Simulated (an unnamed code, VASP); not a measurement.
One calculation of C, two programs

INCAR

```
SYSTEM = C
ALGO     = Normal         ! electronic algorithm
EDIFF    = 1E-6           ! SCF threshold, eV
ENCUT    = 1300           ! plane-wave cutoff, eV
GGA_COMPAT= .False.      
ISIF     = 2              ! what is computed and relaxed
ISMEAR   = 0              ! smearing method
LASPH    = .True.         ! aspherical terms in the spheres
LCHARG   = .False.        ! write CHGCAR
LREAL    = .False.        ! projectors in reciprocal space
LWAVE    = .False.        ! write WAVECAR
NBANDS   = 26             ! bands
NELM     = 120            ! most SCF steps
PREC     = Accurate       ! precision mode
SIGMA    = 0.05           ! smearing width, eV
```

KPOINTS

```
k-points
0
Gamma
  12 12 4
  0 0 0
```

Contents of POSCAR:

```
C
1.0
    2.4606208111      0.0000000000      0.0000000000
   -1.2303104055      2.1309601315      0.0000000000
    0.0000000000      0.0000000000      8.4056584863
C
8
Direct
    0.0000000000      0.0000000000      0.1002408971
    0.0000000000      0.0000000000      0.6002408971
    0.0000000000      0.0000000000      0.3997591029
    0.0000000000      0.0000000000      0.8997591029
    0.3333333333      0.6666666667      0.1498652280
    0.6666666667      0.3333333333      0.6498652280
    0.3333333333      0.6666666667      0.3501347720
    0.6666666667      0.3333333333      0.8501347720
```

Input for the unnamed code:

```yaml
crystal:
  lattice:
    - [2.4606208111, 0.0, 0.0]
    - [-1.2303104055, 2.1309601315, 0.0]
    - [0.0, 0.0, 8.4056584863]
  atoms:
    - { symbol: C, position: [0.0, 0.0, 0.1002408971] }
    - { symbol: C, position: [0.0, 0.0, 0.6002408971] }
    - { symbol: C, position: [0.0, 0.0, 0.3997591029] }
    - { symbol: C, position: [0.0, 0.0, 0.8997591029] }
    - { symbol: C, position: [0.3333333333, 0.6666666667, 0.149865228] }
    - { symbol: C, position: [0.6666666667, 0.3333333333, 0.649865228] }
    - { symbol: C, position: [0.3333333333, 0.6666666667, 0.350134772] }
    - { symbol: C, position: [0.6666666667, 0.3333333333, 0.850134772] }
basis:
  ecutwfc: 520.0
kpoints:
  mp_grid: { grid: [12, 12, 4] }
hamiltonian:
  xc: lda
  pseudopotentials: { kind: paw, paw: { folder: soft_1 } }
scf:
  occupations: { method: gaussian, width: 0.05 }
output:
  forces: true
  stress: true
  eigenvalues: true
```

Change from the starting cell: mode 21 frozen in at +0.060 Å, strain +e along z and -e/2 along x and y +0.0233.

Alike in both runs: task single point; functional LDA; k mesh 12 × 12 × 4; occupations gaussian, width 0.05 eV; no spin polarisation.

```csv
,VASP,unnamed code
version,VASP 6.6.1,unnamed code
potentials or method,"VASP PAW LDA potentials, release 64 (C_h)","scalar-relativistic, plane waves, PAW"
plane-wave cutoff (eV),1300,520
valence electrons in the cell,32,32
```

VASP gave:

- gap on the k mesh at the Fermi level (eV): 1.30
- least direct gap on the mesh (eV): 1.30
- pressure (GPa): 9.4
- traceless stress, the component that is largest in VASP (GPa): -23.51
- rms of the force components (eV/Å): 1.728

**Question.** Estimate the unnamed code's values.

**Answer.** gap on the k mesh at the Fermi level (eV): 1.29; least direct gap on the mesh (eV): 1.29; pressure (GPa): 8.4; traceless stress, the component that is largest in VASP (GPa): -23.17; rms of the force components (eV/Å): 1.720.

The unnamed code warns that its potentials were made for another functional, while VASP's fit it. LDA's correlation is that of Perdew and Zunger in VASP and of Perdew and Wang (1992) in the unnamed code. Atom by atom the forces differ by 0.008 eV/Å (rms over components).

Run times:

|  | unnamed code | VASP |
| --- | --- | --- |
| wall time | 4.2 s | not given |
| run on | 2 threads | 1 core |
| processor | Arm Neoverse N1 | Intel Xeon Platinum 8375C (Ice Lake) |
| launch command | `dft run input.yaml --threads 2 --pin off --max-ram 4096MiB --backend cpu --events-out ev --progress --plain --runs-dir out` | `mpirun -np 1 vasp_std > vasp.out` |

Each run was timed once on a shared host, so it is rough. A run may also have computed things that aren't shown. The unnamed code was a development build.
